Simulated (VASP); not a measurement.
# Mo12C in VASP: single point with LDA

Aim: the single point of Mo12C with LDA.

Program: VASP 6.6.1. These are calculated values, not measurements. Logs are shortened: lines on timing, memory, paths and dates and some standing lists are left out, and cuts for length are marked.

### Step 1. The cell of the first run

The cell holds a slab with vacuum, 13 atoms: a = 5.389 Å, b = 5.389 Å, c = 19.741 Å, α = 90.00°, β = 90.00°, γ = 109.47°.

### Step 2. Single point, LDA

INCAR reads:

```
SYSTEM = Mo12C
  PREC = Accurate
  ENCUT = 520
  EDIFF = 1E-6
  ISMEAR = 0
  SIGMA = 0.1
  LREAL = .False.
  LASPH = .True.
  NELM = 80
  ALGO = Normal
  ISIF = 2
  LWAVE = .False.
  LCHARG = .True.
  LDIPOL = .True.
  IDIPOL = 3
  DIPOL = 0.5 0.5 0.324
  LELF = .True.
  LVHAR = .True.
  LVACPOTAV = .True.
  NBANDS = 98
```

KPOINTS reads:

```
Automatic mesh
0
Gamma
  5 5 1
  0 0 0
```

POSCAR reads:

```
Mo12C
1.0
    5.3887247571      0.0000000000      0.0000000000
   -1.7962415857      5.0805384236      0.0000000000
    0.0000000000      0.0000000000     19.7413781192
Mo C
12 1
Direct
    0.2500000000      0.2500000000      0.2026200996
    0.2500000000      0.7500000000      0.2026200996
    0.7500000000      0.2500000000      0.2026200996
    0.7500000000      0.7500000000      0.2026200996
    0.0000000000      0.0000000000      0.3100443415
    0.0000000000      0.5000000000      0.3100443415
    0.5000000000      0.0000000000      0.3100443415
    0.5000000000      0.5000000000      0.3100443415
    0.2500000000      0.2500000000      0.4174672138
    0.2500000000      0.7500000000      0.4174672138
    0.7500000000      0.2500000000      0.4174672138
    0.7500000000      0.7500000000      0.4174672138
    0.3333333333      0.4166666667      0.4958406911
```

Potentials or basis: VASP PAW LDA potentials, release 64 (Mo_sv, C).

Started as:

```sh
> cat potpaw_LDA.64/Mo_sv/POTCAR potpaw_LDA.64/C/POTCAR > POTCAR
> mpirun -np 1 vasp_std > vasp.out
```

OUTCAR:

```text
SYSTEM = Mo12C
   PREC = Accurate
   ENCUT = 520
   EDIFF = 1E-6
   ISMEAR = 0
   LREAL = .False.
   LASPH = .True.
   NELM = 80
   ISIF = 2

 ion  position               nearest neighbor table
   1  0.250  0.250  0.203-   5 2.63   8 2.63   3 2.69   3 2.69   2 2.69   2 2.69   7 3.06   6 3.06
                             4 3.11   4 3.11
   2  0.250  0.750  0.203-   6 2.63   7 2.63   4 2.69   4 2.69   1 2.69   1 2.69   5 3.06   8 3.06
                             3 3.11   3 3.11
   3  0.750  0.250  0.203-   6 2.63   7 2.63   1 2.69   1 2.69   4 2.69   4 2.69   5 3.06   8 3.06
                             2 3.11   2 3.11
   4  0.750  0.750  0.203-   5 2.63   8 2.63   2 2.69   2 2.69   3 2.69   3 2.69   7 3.06   6 3.06
                             1 3.11   1 3.11
   5  0.000  0.000  0.310-   9 2.63  12 2.63   1 2.63   4 2.63   7 2.69   7 2.69   6 2.69   6 2.69
                            11 3.06  10 3.06   3 3.06   2 3.06   8 3.11   8 3.11
   6  0.000  0.500  0.310-  10 2.63  11 2.63   2 2.63   3 2.63   8 2.69   8 2.69   5 2.69   5 2.69
                             9 3.06  12 3.06   1 3.06   4 3.06   7 3.11   7 3.11
   7  0.500  0.000  0.310-  10 2.63  11 2.63   2 2.63   3 2.63   5 2.69   5 2.69   8 2.69   8 2.69
                             9 3.06  12 3.06   1 3.06   4 3.06   6 3.11   6 3.11
   8  0.500  0.500  0.310-   9 2.63  12 2.63   1 2.63   4 2.63   6 2.69   6 2.69   7 2.69   7 2.69
                            11 3.06  10 3.06   3 3.06   2 3.06   5 3.11   5 3.11
   9  0.250  0.250  0.417-  13 1.77   8 2.63   5 2.63  11 2.69  11 2.69  10 2.69  10 2.69   6 3.06
                             7 3.06  12 3.11  12 3.11
  10  0.250  0.750  0.417-  13 2.52   7 2.63   6 2.63  12 2.69  12 2.69   9 2.69   9 2.69   8 3.06
                             5 3.06  11 3.11  11 3.11
  11  0.750  0.250  0.417-   6 2.63   7 2.63   9 2.69   9 2.69  12 2.69  12 2.69   5 3.06   8 3.06
                            10 3.11  10 3.11
  12  0.750  0.750  0.417-   5 2.63   8 2.63  10 2.69  10 2.69  11 2.69  11 2.69   7 3.06   6 3.06
                             9 3.11   9 3.11
  13  0.333  0.417  0.496-   9 1.77  10 2.52

  LATTYP: Found a base centered orthorhombic cell.
 ALAT       =     6.2223633782
 B/A-ratio  =     1.4142135624
 C/A-ratio  =     3.1726495094

  Lattice vectors:

 A1 = (   5.3887247571,   0.0000000000,   0.0000000000)
 A2 = (  -1.7962415857,   5.0805384236,   0.0000000000)
 A3 = (   0.0000000000,   0.0000000000,  19.7413781192)

Analysis of symmetry for initial positions (statically):
=====================================================================
 Subroutine PRICEL returns:
 Original cell was already a primitive cell.

 Routine SETGRP: Setting up the symmetry group for a
 base centered orthorhombic supercell.

 Subroutine GETGRP returns: Found  1 space group operations
 (whereof  1 operations were pure point group operations)
 out of a pool of  8 trial point group operations.

The static configuration has the point symmetry C_1 .

Analysis of symmetry for dynamics (positions and initial velocities):
=====================================================================
 Subroutine PRICEL returns:
 Original cell was already a primitive cell.

 Routine SETGRP: Setting up the symmetry group for a
 base centered orthorhombic supercell.

 Subroutine GETGRP returns: Found  1 space group operations
 (whereof  1 operations were pure point group operations)
 out of a pool of  8 trial point group operations.

The dynamic configuration has the point symmetry C_1 .

 Subroutine INISYM returns: Found  1 space group operations
 (whereof  1 operations are pure point group operations),
 and found     1 'primitive' translations

----------------------------------------------------------------------------------------

                                     Primitive cell

  volume of cell :     540.4720

  direct lattice vectors                    reciprocal lattice vectors
     5.388724757  0.000000000  0.000000000     0.185572662  0.065609844  0.000000000
    -1.796241586  5.080538424  0.000000000     0.000000000  0.196829532  0.000000000
     0.000000000  0.000000000 19.741378119     0.000000000  0.000000000  0.050655025

  length of vectors
     5.388724757  5.388724757 19.741378119     0.196829532  0.196829532  0.050655025

  position of ions in fractional coordinates (direct lattice)
     0.250000000  0.250000000  0.202620100
     0.250000000  0.750000000  0.202620100
     0.750000000  0.250000000  0.202620100
     0.750000000  0.750000000  0.202620100
     0.000000000  0.000000000  0.310044342
     0.000000000  0.500000000  0.310044342
     0.500000000  0.000000000  0.310044342
     0.500000000  0.500000000  0.310044342
     0.250000000  0.250000000  0.417467214
     0.250000000  0.750000000  0.417467214
     0.750000000  0.250000000  0.417467214
     0.750000000  0.750000000  0.417467214
     0.333333333  0.416666667  0.495840691

  ion indices of the primitive-cell ions
   primitive index   ion index
                 1           1
                 2           2
                 3           3
                 4           4
                 5           5
                 6           6
                 7           7
                 8           8
                 9           9
                10          10
                11          11
                12          12
                13          13

----------------------------------------------------------------------------------------

 KPOINTS: Automatic mesh

Automatic generation of k-mesh.
 Grid dimensions read from file:
 generate k-points for:    5    5    1

 Generating k-lattice:

  Cartesian coordinates                     Fractional coordinates (reciprocal lattice)
     0.037114532  0.013121969  0.000000000     0.200000000 -0.000000000  0.000000000
     0.000000000  0.039365906  0.000000000     0.000000000  0.200000000  0.000000000
     0.000000000  0.000000000  0.050655025     0.000000000  0.000000000  1.000000000

  Length of vectors
     0.039365906  0.039365906  0.050655025

  Shift w.r.t. Gamma in fractional coordinates (k-lattice)
     0.000000000  0.000000000  0.000000000

 Subroutine IBZKPT returns following result:
 ===========================================

 Found     13 irreducible k-points:

 Following reciprocal coordinates:
            Coordinates               Weight
  0.000000  0.000000  0.000000      1.000000
  0.200000  0.000000  0.000000      2.000000
  0.000000  0.200000  0.000000      2.000000
  0.400000  0.000000  0.000000      2.000000
  0.000000  0.400000  0.000000      2.000000
  0.200000  0.200000  0.000000      2.000000
  0.400000  0.200000  0.000000      2.000000
  0.200000  0.400000  0.000000      2.000000
 -0.400000  0.200000  0.000000      2.000000
  0.200000 -0.400000  0.000000      2.000000
 -0.200000  0.200000  0.000000      2.000000
  0.400000  0.400000  0.000000      2.000000
 -0.400000  0.400000  0.000000      2.000000
   k-points           NKPTS =     13   k-points in BZ     NKDIM =     13   number of bands    NBANDS=     98
   number of dos      NEDOS =    301   number of ions     NIONS =     13
   total plane-waves  NPLWV = 240000
   dimension x,y,z NGX =    40 NGY =   40 NGZ =  150
   dimension x,y,z NGXF=    80 NGYF=   80 NGZF=  300
   ions per type =              12   1
   NGX,Y,Z   is equivalent  to a cutoff of  12.34, 12.34, 12.63 a.u.
   NGXF,Y,Z  is equivalent  to a cutoff of  24.68, 24.68, 25.26 a.u.
 SYSTEM =  Mo12C
   PREC   = accura    normal or accurate (medium, high low for compatibility)
   ISTART =      0    job   : 0-new  1-cont  2-samecut
   ICHARG =      2    charge: 1-file 2-atom 10-const
   ISPIN  =      1    spin polarized calculation?
   LNONCOLLINEAR =      F non collinear calculations
   LSORBIT =      F    spin-orbit coupling
   LASPH  =      T    aspherical Exc in radial PAW
   ENCUT  =  520.0 eV  38.22 Ry    6.18 a.u.  10.02 10.02 36.71*2*pi/ulx,y,z
   NELM   =     80;   NELMIN=  2; NELMDL= -5     # of ELM steps
   EDIFF  = 0.1E-05   stopping-criterion for ELM
   LREAL  =      F    real-space projection
   EDIFFG = 0.1E-04   stopping-criterion for IOM
   NSW    =      0    number of steps for IOM
   IBRION =     -1    ionic relax: 0-MD 1-quasi-New 2-CG
   NFREE  =      0    steps in history (QN), initial steepest desc. (CG)
   ISIF   =      2    stress and relaxation
   ISYM   =      2    0-nonsym 1-usesym 2-fastsym
   POTIM  = 0.5000    time-step for ionic-motion
   TEBEG  =    0.0;   TEEND  =   0.0 temperature during run
   PSTRESS=    0.0 pullay stress
   NELECT =     172.0000    total number of electrons
   NUPDOWN=      -1.0000    fix difference up-down
   EMIN   =  10.00;   EMAX   =-10.00  energy-range for DOS
   EFERMI =   0.00;   METHOD = LEGACY
   ISMEAR =     0;   SIGMA  =   0.10  broadening in eV -4-tet -1-fermi 0-gaus
   EFERMI_NEDOS =   21; number of points for ismear=-14 and -15
   IALGO  =     38    algorithm
   IMIX   =      4    mixing-type and parameters
     AMIX     =   0.40;   BMIX     =  1.00
     AMIX_MAG =   1.60;   BMIX_MAG =  1.00
  volume/ion in A,a.u.               =      41.57       280.56
  Fermi-wavevector in a.u.,A,eV,Ry     =   1.117703  2.112153 16.997227  1.249261
  Thomas-Fermi vector in A             =   2.254328
   LORBIT       =      0    0 simple, 1 ext, 2 COOP (PROOUT), +10 PAW based schemes
   GGA     = CA    functional components
   LHFCALC =     F    Hartree Fock is set to
   AEXX    =    0.0000 exact exchange contribution
   IVDW    =     0    specifies the selected vdW correction
   LEPSILON=     F    determine dielectric tensor
   LRPA    =     F    only Hartree local field effects (RPA)
 non-spin polarized calculation
 Gauss-broadening in eV      SIGMA  =   0.10
  energy-cutoff  :      520.00
  volume of cell :      540.47
 maximum number of plane-waves:     14600
   NGX = 21   NGY = 21   NGZ = 73

 dipolmoment           0.000000      0.000000     -0.035396 electrons x Angstroem

 number of electron     171.9999997 magnetization

 dipolmoment           0.000000      0.000000      0.142943 electrons x Angstroem

 Free energy of the ion-electron system (eV)
  ---------------------------------------------------
  ext. energy  EPLUGINS =         0.00000000
  ---------------------------------------------------
  free energy    TOTEN  =      -142.19717174 eV

  energy without entropy =     -142.12938582  energy(sigma->0) =     -142.16327878

 E-fermi :   0.9731     XC(G=0):  -5.8405

 val. band max:        0.9643256304   @ k =  -0.4000   0.4000   0.0000
 cond. band min:       0.9823304738   @ k =  -0.2000   0.2000   0.0000
 fundamental gap:      0.0180048435
 Fermi energy:         0.9730588340

 k-point     1 :       0.0000    0.0000    0.0000
  band No.  band energies     occupation
      1     -59.9224      2.00000
      2     -59.6843      2.00000
      3     -59.6840      2.00000
      4     -59.6745      2.00000
      5     -59.6232      2.00000
      6     -59.5861      2.00000
[... 90 lines left out ...]
     97       2.8593      0.00000
     98       2.9036      0.00000

 k-point     2 :       0.2000    0.0000    0.0000
  band No.  band energies     occupation
      1     -59.9021      2.00000
      2     -59.7119      2.00000
      3     -59.6800      2.00000
      4     -59.6597      2.00000
      5     -59.6293      2.00000
      6     -59.5779      2.00000
[... 1100 lines left out ...]
     97       2.0772      0.00000
     98       2.2113      0.00000

 k-point    13 :      -0.4000    0.4000    0.0000
  band No.  band energies     occupation
      1     -59.8202      2.00000
      2     -59.7274      2.00000
      3     -59.6873      2.00000
      4     -59.6866      2.00000
      5     -59.6013      2.00000
      6     -59.5527      2.00000
[... 90 lines left out ...]
     97       1.8763      0.00000
     98       1.9417      0.00000

------------------------ aborting loop because EDIFF is reached ----------------------------------------

  FORCE on cell =-STRESS in cart. coord.  units (eV):
  Direction    XX          YY          ZZ          XY          YZ          ZX
  --------------------------------------------------------------------------------------
  -------------------------------------------------------------------------------------
  Total      -10.7403808     -7.9555351      4.4618462      0.4109993      3.8552749      1.1088317
  in kB      -31.8388266    -23.5834193     13.2267143      1.2183678     11.4285919      3.2870249
  external PRESSURE =     -14.0651772 kB  Pullay stress =       0.0000000 kB

 VOLUME and BASIS-vectors are now :
 -----------------------------------------------------------------------------
  energy-cutoff  :      520.00
  volume of cell :      540.47
      direct lattice vectors                 reciprocal lattice vectors
     5.388724757  0.000000000  0.000000000     0.185572662  0.065609844  0.000000000
    -1.796241586  5.080538424  0.000000000     0.000000000  0.196829532  0.000000000
     0.000000000  0.000000000 19.741378119     0.000000000  0.000000000  0.050655025

 POSITION                                       TOTAL-FORCE (eV/Angst)
 -----------------------------------------------------------------------------------
      0.89812      1.27013      4.00000         0.046210     -0.015425     -0.017486
      0.00000      3.81040      4.00000        -0.073663     -0.018856     -0.298880
      3.59248      1.27013      4.00000        -0.017867     -0.021620     -0.228954
      2.69436      3.81040      4.00000         0.066656      0.200504      0.179201
      0.00000      0.00000      6.12070        -0.215149     -0.386756     -0.769465
     -0.89812      2.54027      6.12070        -0.119601     -0.085466      0.034424
      2.69436      0.00000      6.12070         0.069301     -0.080941      0.118177
      1.79624      2.54027      6.12070         0.288678      0.416610     -0.698540
      0.89812      1.27013      8.24138        -0.715837     -1.496875     -0.699574
      0.00000      3.81040      8.24138         0.280770     -0.828232      1.251366
      3.59248      1.27013      8.24138        -0.367634     -0.075051      0.420588
      2.69436      3.81040      8.24138        -0.048971     -0.309427      0.571639
      1.04781      2.11689      9.78858         0.807107      2.701536      0.137504
 -----------------------------------------------------------------------------------
    total drift:                                0.000013      0.000018      0.000721

  FREE ENERGIE OF THE ION-ELECTRON SYSTEM (eV)
  ---------------------------------------------------
  free  energy   TOTEN  =      -142.1971717419 eV

  energy  without entropy=     -142.1293858155  energy(sigma->0) =     -142.16327878

 vacuum level on the upper side and lower side of the slab         6.912         5.968
```

It took 61 min on 1 thread of AMD EPYC 7R13, shared host; peak memory 0.68 GiB.

Results:

```
Free energy            : -142.1972 eV
Largest force          : 2.823 eV/Å
Band gap on the k mesh : zero (bands 86 and 87 overlap by 1.63 eV)
```

Forces in eV/Å, atoms in the order of the input:
```
Mo   0.046 -0.015 -0.017
Mo  -0.074 -0.019 -0.299
Mo  -0.018 -0.022 -0.229
Mo   0.067  0.201  0.179
Mo  -0.215 -0.387 -0.769
Mo  -0.120 -0.085  0.034
Mo   0.069 -0.081  0.118
Mo   0.289  0.417 -0.699
Mo  -0.716 -1.497 -0.700
Mo   0.281 -0.828  1.251
Mo  -0.368 -0.075  0.421
Mo  -0.049 -0.309  0.572
C    0.807  2.702  0.138
```
